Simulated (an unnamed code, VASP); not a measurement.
Ti16Si32B: VASP beside the unnamed code

```
Ti Si B
1.0
     4.80813    8.27218    0.00000
     4.80813   -8.27218    0.00000
    -4.80813    0.00000   -8.55598
Ti Si B
16 32 1
Direct
  0.25253 0.25310 0.99696
  0.37718 0.12738 0.24988
  0.24954 0.25911 0.49723
  0.37659 0.12881 0.75064
  0.25212 0.75437 0.00083
  0.37231 0.62377 0.25376
  0.25030 0.74504 0.49721
  0.37892 0.63114 0.75526
  0.74700 0.25086 0.99695
  0.88401 0.13704 0.25371
  0.74897 0.25297 0.50036
  0.87551 0.12773 0.74842
  0.75126 0.75347 0.00076
  0.87528 0.62952 0.24987
  0.75394 0.75433 0.50031
  0.87582 0.62809 0.74915
  0.41916 0.08476 0.99941
  0.08443 0.41621 0.99975
  0.03156 0.46829 0.23083
  0.20175 0.26958 0.23084
  0.41728 0.08478 0.50029
  0.06499 0.41920 0.52118
  0.03842 0.45895 0.76085
  0.20677 0.29792 0.74858
  0.41794 0.58569 0.00243
  0.08375 0.91980 0.99905
  0.04234 0.95840 0.25011
  0.21037 0.79873 0.25011
  0.45865 0.60859 0.52106
  0.08553 0.92248 0.50028
  0.04680 0.96124 0.75034
  0.20948 0.79513 0.74974
  0.91789 0.09056 0.99971
  0.58287 0.42161 0.99941
  0.54464 0.46034 0.24876
  0.70671 0.29545 0.24883
  0.91844 0.08305 0.49950
  0.58212 0.42056 0.49863
  0.54288 0.46158 0.74970
  0.70607 0.29613 0.75030
  0.91799 0.58629 0.99908
  0.58702 0.92371 0.00248
  0.54538 0.95955 0.25022
  0.70739 0.79764 0.25015
  0.91906 0.58514 0.49871
  0.58366 0.92344 0.49955
  0.54435 0.95765 0.74859
  0.72489 0.80890 0.76074
  0.19369 0.44601 0.38497
```

Alike in both runs: functional PBE; k mesh 2 × 2 × 2; occupations methfessel-paxton of order 1, width 0.1 eV; no spin polarisation.

The unnamed code relaxed the structure, and its values are those at the end. VASP's run is a single point on that final structure, the one shown.

|  | VASP | unnamed code |
| --- | --- | --- |
| version | VASP 6.6.1 | unnamed code |
| potentials or method | VASP PAW PBE potentials, release 64 (Ti_sv, Si, B) | plane-wave PAW DFT |
| plane-wave cutoff (eV) | 520 | 420 |
| valence electrons in the cell | 323 | 323 |

VASP gave:

| Quantity | Value |
| --- | --- |
| rms of the force components (eV/Å) | 0.004 |

Task: What did the unnamed code give for the same quantities?

Result: rms of the force components (eV/Å): 0.003.

The functional is the same, so the differences come from potentials, cutoffs and numerics.

The k mesh is coarse, so the values compare programs but aren't converged.

Cost of the runs:

|  | VASP | unnamed code |
| --- | --- | --- |
| wall time | not given | 64 s |
| run on | 1 MPI rank | 8 threads |
| processor | AMD EPYC 7R13 (Zen 3) | Intel Xeon Platinum 8488C (Sapphire Rapids) |
| GPUs | 1 NVIDIA H100 GPU | none |
| launch command | `mpirun -np 1 vasp_std > vasp.out` | `dft run input.yaml --threads 8 --pin off --max-ram 18841MiB --backend cpu --events-out ev --progress --plain --runs-dir out` |

Each time is that of a single run on a host shared with other jobs, which can slow it. The unnamed code's time covers its whole relaxation, of 10 steps. The unnamed code was a development build.
